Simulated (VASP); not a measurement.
# InAs (F-43m) in VASP: further runs, part 2 of 3

VASP 6.6.1. The steps go on from the part before.

## (3) Single point, LDA

Contents of INCAR:

```
SYSTEM = InAs
ALGO = Normal
EDIFF = 1E-6
ENCUT = 500
GGA_COMPAT = .FALSE.
ISIF = 2
ISMEAR = 0
LASPH = .TRUE.
LCHARG = .FALSE.
LREAL = .FALSE.
LWAVE = .FALSE.
NBANDS = 16
NELM = 120
PREC = Accurate
SIGMA = 0.01
```

Contents of KPOINTS:

```
k-points
0
G
  10 10 10
  0 0 0
```

Contents of POSCAR:

```
InAs
1.0
    0.0000000000      2.9830783314      2.9830783314
    2.9830783314      0.0000000000      2.9830783314
    2.9830783314      2.9830783314      0.0000000000
In As
1 1
Direct
    0.0000000000      0.0000000000      0.0000000000
    0.2500000000      0.2500000000      0.2500000000
```

Potentials or basis: VASP PAW LDA potentials, release 64 (In_d, As).

The run is started by

```
$ cat potpaw_LDA.64/In_d/POTCAR potpaw_LDA.64/As/POTCAR > POTCAR
$ mpirun -np 1 vasp_std > vasp.out
```

OUTCAR:

```text
SYSTEM = InAs
   EDIFF = 1E-6
   ENCUT = 500
   ISIF = 2
   ISMEAR = 0
   LASPH = .TRUE.
   LREAL = .FALSE.
   NELM = 120
   PREC = Accurate

 ion  position               nearest neighbor table
   1  0.000  0.000  0.000-   2 2.58   2 2.58   2 2.58   2 2.58
   2  0.250  0.250  0.250-   1 2.58   1 2.58   1 2.58   1 2.58

  LATTYP: Found a face centered cubic cell.
 ALAT       =     5.9661566628

  Lattice vectors:

 A1 = (   0.0000000000,   2.9830783314,   2.9830783314)
 A2 = (   2.9830783314,   0.0000000000,   2.9830783314)
 A3 = (   2.9830783314,   2.9830783314,   0.0000000000)

Analysis of symmetry for initial positions (statically):
=====================================================================
 Subroutine PRICEL returns:
 Original cell was already a primitive cell.

 Routine SETGRP: Setting up the symmetry group for a
 face centered cubic supercell.

 Subroutine GETGRP returns: Found 24 space group operations
 (whereof 24 operations were pure point group operations)
 out of a pool of 48 trial point group operations.

The static configuration has the point symmetry T_d .

Analysis of symmetry for dynamics (positions and initial velocities):
=====================================================================
 Subroutine PRICEL returns:
 Original cell was already a primitive cell.

 Routine SETGRP: Setting up the symmetry group for a
 face centered cubic supercell.

 Subroutine GETGRP returns: Found 24 space group operations
 (whereof 24 operations were pure point group operations)
 out of a pool of 48 trial point group operations.

The dynamic configuration has the point symmetry T_d .

 Subroutine INISYM returns: Found 24 space group operations
 (whereof 24 operations are pure point group operations),
 and found     1 'primitive' translations

----------------------------------------------------------------------------------------

[... 105 lines left out ...]
   EMIN   =  10.00;   EMAX   =-10.00  energy-range for DOS
   EFERMI =   0.00;   METHOD = LEGACY
   ISMEAR =     0;   SIGMA  =   0.01  broadening in eV -4-tet -1-fermi 0-gaus
   EFERMI_NEDOS =   21; number of points for ismear=-14 and -15
   IALGO  =     38    algorithm
   IMIX   =      4    mixing-type and parameters
     AMIX     =   0.40;   BMIX     =  1.00
     AMIX_MAG =   1.60;   BMIX_MAG =  1.00
  volume/ion in A,a.u.               =      26.55       179.14
  Fermi-wavevector in a.u.,A,eV,Ry     =   1.141540  2.157197 17.729926  1.303113
  Thomas-Fermi vector in A             =   2.278240
   LORBIT       =      0    0 simple, 1 ext, 2 COOP (PROOUT), +10 PAW based schemes
   GGA     = CA    functional components
   LHFCALC =     F    Hartree Fock is set to
   AEXX    =    0.0000 exact exchange contribution
   IVDW    =     0    specifies the selected vdW correction
   LEPSILON=     F    determine dielectric tensor
   LRPA    =     F    only Hartree local field effects (RPA)
 non-spin polarized calculation
 Gauss-broadening in eV      SIGMA  =   0.01
  energy-cutoff  :      500.00
  volume of cell :       53.09
 maximum number of plane-waves:      1365
   NGX = 15   NGY = 15   NGZ = 15

 number of electron      18.0000004 magnetization

 Free energy of the ion-electron system (eV)
  ---------------------------------------------------
  ext. energy  EPLUGINS =         0.00000000
  ---------------------------------------------------
  free energy    TOTEN  =        -9.01734750 eV

  energy without entropy =       -9.01733207  energy(sigma->0) =       -9.01733979

 E-fermi :   4.7655     XC(G=0):  -9.5860

 val. band max:        4.7624601751   @ k =   0.0000   0.0000   0.0000
 cond. band min:       5.6579489775   @ k =   0.5000   0.0000   0.0000
 fundamental gap:      0.8954888025
 Fermi energy:         4.7655057346

 k-point     1 :       0.0000    0.0000    0.0000
  band No.  band energies     occupation
      1      -9.6865      2.00000
      2      -9.6865      2.00000
      3      -9.6865      2.00000
      4      -9.5400      2.00000
      5      -9.5400      2.00000
      6      -7.4218      2.00000
[... 433 lines left out ...]
      3      -9.6134      2.00000
      4      -9.5726      2.00000
      5      -9.5201      2.00000
      6      -5.8382      2.00000
[... 8 lines left out ...]
     15      15.9838      0.00000
     16      16.9559      0.00000

 [... further k-points ...]
[... 5 lines left out ...]
  --------------------------------------------------------------------------------------
  -------------------------------------------------------------------------------------
  Total        0.6983895      0.6983895      0.6983895     -0.0000000     -0.0000000     -0.0000000
  in kB       21.0758122     21.0758122     21.0758122     -0.0000000     -0.0000000     -0.0000000
  external PRESSURE =      21.0758122 kB  Pullay stress =       0.0000000 kB

 VOLUME and BASIS-vectors are now :
 -----------------------------------------------------------------------------
  energy-cutoff  :      500.00
  volume of cell :       53.09
      direct lattice vectors                 reciprocal lattice vectors
     0.000000000  2.983078331  2.983078331    -0.167612092  0.167612092  0.167612092
     2.983078331  0.000000000  2.983078331     0.167612092 -0.167612092  0.167612092
     2.983078331  2.983078331  0.000000000     0.167612092  0.167612092 -0.167612092

 POSITION                                       TOTAL-FORCE (eV/Angst)
 -----------------------------------------------------------------------------------
      0.00000      0.00000      0.00000        -0.000000     -0.000000     -0.000000
      1.49154      1.49154      1.49154         0.000000      0.000000      0.000000
 -----------------------------------------------------------------------------------
    total drift:                               -0.000000     -0.000000     -0.000000

  FREE ENERGIE OF THE ION-ELECTRON SYSTEM (eV)
  ---------------------------------------------------
  free  energy   TOTEN  =        -9.0173474990 eV

  energy  without entropy=       -9.0173320727  energy(sigma->0) =       -9.01733979
```

Wall time 40 s (1 thread of Intel Xeon 8259CL, shared host); peak memory 0.18 GiB.

Results:

```
Free energy            : -9.0173 eV
Pressure               : 2.1 GPa
Band gap on the k mesh : zero (filled and empty bands touch)
```

Levels at points of the mesh, in eV from the Fermi level:
| k point | band 6 | band 7 | band 8 | band 9 | band 10 | band 11 | band 12 | band 13 |
| --- | --- | --- | --- | --- | --- | --- | --- | --- |
| (0.00, 0.00, 0.00) | -12.19 | -0.19 | 0.00 | 0.00 | 0.00 | 3.84 | 3.84 | 3.84 |
| (0.50, 0.00, 0.00) | -10.57 | -6.05 | -1.07 | -1.07 | 0.89 | 4.63 | 4.63 | 6.73 |
| (0.50, 0.50, 0.00) | -9.98 | -6.10 | -2.49 | -2.49 | 1.35 | 1.96 | 9.26 | 9.41 |

Caveat: semilocal functionals underestimate gaps, and a narrow one can read as zero; spin-orbit coupling is left out, which moves the levels of the heavy elements.

## (4) Single point, LDA

Contents of INCAR:

```
PREC = Accurate ; ENCUT = 500
EDIFF = 1E-6 ; ISMEAR = 0
SIGMA = 0.01 ; LREAL = F
LASPH = T ; NELM = 120
ALGO = Normal ; ISIF = 2
LWAVE = F ; LCHARG = F
GGA = CA ; NBANDS = 16
GGA_COMPAT = F
```

Contents of KPOINTS:

```
Automatic mesh
0
Gamma
  10 10 10
```

POSCAR is that of step 3.

Potentials or basis: VASP PAW LDA potentials, release 64 (In_d, As).

The run is started by

```
$ cat potpaw_LDA.64/In_d/POTCAR potpaw_LDA.64/As/POTCAR > POTCAR
$ mpirun -np 1 vasp_std > vasp.out
```

OUTCAR:

```text
PREC = Accurate
   ENCUT = 500
   EDIFF = 1E-6
   ISMEAR = 0
   LREAL = F
   LASPH = T
   NELM = 120
   ISIF = 2
   GGA = CA

 ion  position               nearest neighbor table
   1  0.000  0.000  0.000-   2 2.58   2 2.58   2 2.58   2 2.58
   2  0.250  0.250  0.250-   1 2.58   1 2.58   1 2.58   1 2.58

  LATTYP: Found a face centered cubic cell.
 ALAT       =     5.9661566628

  Lattice vectors:

 A1 = (   0.0000000000,   2.9830783314,   2.9830783314)
 A2 = (   2.9830783314,   0.0000000000,   2.9830783314)
 A3 = (   2.9830783314,   2.9830783314,   0.0000000000)

Analysis of symmetry for initial positions (statically):
=====================================================================
 Subroutine PRICEL returns:
 Original cell was already a primitive cell.

 Routine SETGRP: Setting up the symmetry group for a
 face centered cubic supercell.

 Subroutine GETGRP returns: Found 24 space group operations
 (whereof 24 operations were pure point group operations)
 out of a pool of 48 trial point group operations.

The static configuration has the point symmetry T_d .

Analysis of symmetry for dynamics (positions and initial velocities):
=====================================================================
 Subroutine PRICEL returns:
 Original cell was already a primitive cell.

 Routine SETGRP: Setting up the symmetry group for a
 face centered cubic supercell.

 Subroutine GETGRP returns: Found 24 space group operations
 (whereof 24 operations were pure point group operations)
 out of a pool of 48 trial point group operations.

The dynamic configuration has the point symmetry T_d .

 Subroutine INISYM returns: Found 24 space group operations
 (whereof 24 operations are pure point group operations),
 and found     1 'primitive' translations

----------------------------------------------------------------------------------------

                                     Primitive cell

  volume of cell :      53.0914

  direct lattice vectors                    reciprocal lattice vectors
     0.000000000  2.983078331  2.983078331    -0.167612092  0.167612092  0.167612092
     2.983078331  0.000000000  2.983078331     0.167612092 -0.167612092  0.167612092
     2.983078331  2.983078331  0.000000000     0.167612092  0.167612092 -0.167612092

  length of vectors
     4.218709834  4.218709834  4.218709834     0.290312659  0.290312659  0.290312659

  position of ions in fractional coordinates (direct lattice)
     0.000000000  0.000000000  0.000000000
     0.250000000  0.250000000  0.250000000

  ion indices of the primitive-cell ions
   primitive index   ion index
                 1           1
                 2           2

----------------------------------------------------------------------------------------

 KPOINTS: Automatic mesh

Automatic generation of k-mesh.
 Grid dimensions read from file:
 generate k-points for:   10   10   10

 Generating k-lattice:

  Cartesian coordinates                     Fractional coordinates (reciprocal lattice)
    -0.016761209  0.016761209  0.016761209     0.100000000  0.000000000  0.000000000
     0.016761209 -0.016761209  0.016761209     0.000000000  0.100000000  0.000000000
     0.016761209  0.016761209 -0.016761209     0.000000000  0.000000000  0.100000000

  Length of vectors
     0.029031266  0.029031266  0.029031266

  Shift w.r.t. Gamma in fractional coordinates (k-lattice)
     0.000000000  0.000000000  0.000000000

 Subroutine IBZKPT returns following result:
 ===========================================

 Found     47 irreducible k-points:

 Following reciprocal coordinates:
            Coordinates               Weight
  0.000000  0.000000  0.000000      1.000000
  0.100000  0.000000  0.000000      8.000000
  0.200000  0.000000  0.000000      8.000000
  0.300000  0.000000  0.000000      8.000000
  0.400000  0.000000  0.000000      8.000000
  0.500000  0.000000  0.000000      4.000000
[... 16 lines left out ...]
  0.300000  0.300000  0.000000      6.000000
  0.400000  0.300000  0.000000     24.000000
 [... further k-points ...]
   k-points           NKPTS =     47   k-points in BZ     NKDIM =     47   number of bands    NBANDS=     16
   number of dos      NEDOS =    301   number of ions     NIONS =      2
   total plane-waves  NPLWV =  32768
   dimension x,y,z NGX =    32 NGY =   32 NGZ =   32
   dimension x,y,z NGXF=    64 NGYF=   64 NGZF=   64
   ions per type =               1   1
   NGX,Y,Z   is equivalent  to a cutoff of  12.61, 12.61, 12.61 a.u.
   NGXF,Y,Z  is equivalent  to a cutoff of  25.22, 25.22, 25.22 a.u.
 SYSTEM =  unknown system
   PREC   = accura    normal or accurate (medium, high low for compatibility)
   ISTART =      0    job   : 0-new  1-cont  2-samecut
   ICHARG =      2    charge: 1-file 2-atom 10-const
   ISPIN  =      1    spin polarized calculation?
   LNONCOLLINEAR =      F non collinear calculations
   LSORBIT =      F    spin-orbit coupling
   LASPH  =      T    aspherical Exc in radial PAW
   ENCUT  =  500.0 eV  36.75 Ry    6.06 a.u.   7.69  7.69  7.69*2*pi/ulx,y,z
   NELM   =    120;   NELMIN=  2; NELMDL= -5     # of ELM steps
   EDIFF  = 0.1E-05   stopping-criterion for ELM
   LREAL  =      F    real-space projection
   EDIFFG = 0.1E-04   stopping-criterion for IOM
   NSW    =      0    number of steps for IOM
   IBRION =     -1    ionic relax: 0-MD 1-quasi-New 2-CG
   NFREE  =      0    steps in history (QN), initial steepest desc. (CG)
   ISIF   =      2    stress and relaxation
   ISYM   =      2    0-nonsym 1-usesym 2-fastsym
   POTIM  = 0.5000    time-step for ionic-motion
   TEBEG  =    0.0;   TEEND  =   0.0 temperature during run
   PSTRESS=    0.0 pullay stress
   NELECT =      18.0000    total number of electrons
   NUPDOWN=      -1.0000    fix difference up-down
   EMIN   =  10.00;   EMAX   =-10.00  energy-range for DOS
   EFERMI =   0.00;   METHOD = LEGACY
   ISMEAR =     0;   SIGMA  =   0.01  broadening in eV -4-tet -1-fermi 0-gaus
   EFERMI_NEDOS =   21; number of points for ismear=-14 and -15
   IALGO  =     38    algorithm
   IMIX   =      4    mixing-type and parameters
     AMIX     =   0.40;   BMIX     =  1.00
     AMIX_MAG =   1.60;   BMIX_MAG =  1.00
  volume/ion in A,a.u.               =      26.55       179.14
  Fermi-wavevector in a.u.,A,eV,Ry     =   1.141540  2.157197 17.729926  1.303113
  Thomas-Fermi vector in A             =   2.278240
   LORBIT       =      0    0 simple, 1 ext, 2 COOP (PROOUT), +10 PAW based schemes
   GGA     = CA    functional components
   LHFCALC =     F    Hartree Fock is set to
   AEXX    =    0.0000 exact exchange contribution
   IVDW    =     0    specifies the selected vdW correction
   LEPSILON=     F    determine dielectric tensor
   LRPA    =     F    only Hartree local field effects (RPA)
 non-spin polarized calculation
 Gauss-broadening in eV      SIGMA  =   0.01
  energy-cutoff  :      500.00
  volume of cell :       53.09
 maximum number of plane-waves:      1365
   NGX = 15   NGY = 15   NGZ = 15

 number of electron      18.0000004 magnetization

 Free energy of the ion-electron system (eV)
  ---------------------------------------------------
  ext. energy  EPLUGINS =         0.00000000
  ---------------------------------------------------
  free energy    TOTEN  =        -9.01734750 eV

  energy without entropy =       -9.01733207  energy(sigma->0) =       -9.01733979

 E-fermi :   4.7655     XC(G=0):  -9.5860

 val. band max:        4.7624601751   @ k =   0.0000   0.0000   0.0000
 cond. band min:       5.6579489775   @ k =   0.5000   0.0000   0.0000
 fundamental gap:      0.8954888025
 Fermi energy:         4.7655057346

 k-point     1 :       0.0000    0.0000    0.0000
  band No.  band energies     occupation
      1      -9.6865      2.00000
      2      -9.6865      2.00000
      3      -9.6865      2.00000
      4      -9.5400      2.00000
      5      -9.5400      2.00000
      6      -7.4218      2.00000
[... 8 lines left out ...]
     15      14.5873      0.00000
     16      14.5873      0.00000

 k-point     2 :       0.1000    0.0000    0.0000
  band No.  band energies     occupation
      1      -9.7032      2.00000
      2      -9.6820      2.00000
      3      -9.6820      2.00000
      4      -9.5402      2.00000
      5      -9.5402      2.00000
      6      -7.3086      2.00000
[... 8 lines left out ...]
     15      13.7798      0.00000
     16      13.7798      0.00000
[... 387 lines left out ...]
      5      -9.5227      2.00000
      6      -6.2221      2.00000
[... 8 lines left out ...]
     15      15.5046      0.00000
     16      16.7657      0.00000

 k-point    24 :       0.4000    0.3000    0.0000
  band No.  band energies     occupation
      1      -9.8638      2.00000
      2      -9.6165      2.00000
      3      -9.6134      2.00000
      4      -9.5726      2.00000
      5      -9.5201      2.00000
      6      -5.8382      2.00000
[... 8 lines left out ...]
     15      15.9838      0.00000
     16      16.9559      0.00000

 [... further k-points ...]
[... 5 lines left out ...]
  --------------------------------------------------------------------------------------
  -------------------------------------------------------------------------------------
  Total        0.6983895      0.6983895      0.6983895     -0.0000000     -0.0000000     -0.0000000
  in kB       21.0758122     21.0758122     21.0758122     -0.0000000     -0.0000000     -0.0000000
  external PRESSURE =      21.0758122 kB  Pullay stress =       0.0000000 kB

 VOLUME and BASIS-vectors are now :
 -----------------------------------------------------------------------------
  energy-cutoff  :      500.00
  volume of cell :       53.09
      direct lattice vectors                 reciprocal lattice vectors
     0.000000000  2.983078331  2.983078331    -0.167612092  0.167612092  0.167612092
     2.983078331  0.000000000  2.983078331     0.167612092 -0.167612092  0.167612092
     2.983078331  2.983078331  0.000000000     0.167612092  0.167612092 -0.167612092

 POSITION                                       TOTAL-FORCE (eV/Angst)
 -----------------------------------------------------------------------------------
      0.00000      0.00000      0.00000        -0.000000     -0.000000     -0.000000
      1.49154      1.49154      1.49154         0.000000      0.000000      0.000000
 -----------------------------------------------------------------------------------
    total drift:                               -0.000000     -0.000000     -0.000000

  FREE ENERGIE OF THE ION-ELECTRON SYSTEM (eV)
  ---------------------------------------------------
  free  energy   TOTEN  =        -9.0173474990 eV

  energy  without entropy=       -9.0173320727  energy(sigma->0) =       -9.01733979
```

OSZICAR:

```text
N       E                     dE             d eps       ncg     rms          rms(c)
DAV:   1     0.112332430930E+03    0.11233E+03   -0.82223E+03  1504   0.119E+03
DAV:   2    -0.182414478507E+01   -0.11416E+03   -0.10974E+03  1680   0.291E+02
DAV:   3    -0.915301005951E+01   -0.73289E+01   -0.72960E+01  1864   0.738E+01
DAV:   4    -0.933996418464E+01   -0.18695E+00   -0.18692E+00  1976   0.131E+01
DAV:   5    -0.934846889024E+01   -0.85047E-02   -0.85046E-02  2168   0.240E+00    0.503E+00
DAV:   6    -0.906326954260E+01    0.28520E+00   -0.37191E-01  2408   0.109E+01    0.278E+00
DAV:   7    -0.902079259613E+01    0.42477E-01   -0.11543E-01  2080   0.315E+00    0.687E-01
DAV:   8    -0.901746280887E+01    0.33298E-02   -0.12961E-02  1928   0.131E+00    0.256E-01
DAV:   9    -0.901732941906E+01    0.13339E-03   -0.84078E-04  1896   0.233E-01    0.158E-01
DAV:  10    -0.901734718198E+01   -0.17763E-04   -0.12809E-04  2216   0.198E-01    0.714E-02
DAV:  11    -0.901734960217E+01   -0.24202E-05   -0.37558E-05  2224   0.117E-01    0.411E-02
DAV:  12    -0.901734745675E+01    0.21454E-05   -0.47343E-06  1992   0.288E-02    0.701E-03
DAV:  13    -0.901734749897E+01   -0.42224E-07   -0.66740E-07   968   0.514E-03
   1 F= -.90173475E+01 E0= -.90173398E+01  d E =-.154262E-04
```

It took 40 s on 1 thread of Intel Xeon 8259CL, shared host; peak memory 0.18 GiB.

Results:

```
Free energy            : -9.0173 eV
Pressure               : 2.1 GPa
Band gap on the k mesh : zero (filled and empty bands touch)
```

Caveat: semilocal functionals underestimate gaps, and a narrow one can read as zero; spin-orbit coupling is left out, which moves the levels of the heavy elements.

(Continued in part 3 of 3.)

The gap in the log of VASP goes by the Fermi energy; the results here count the filled bands.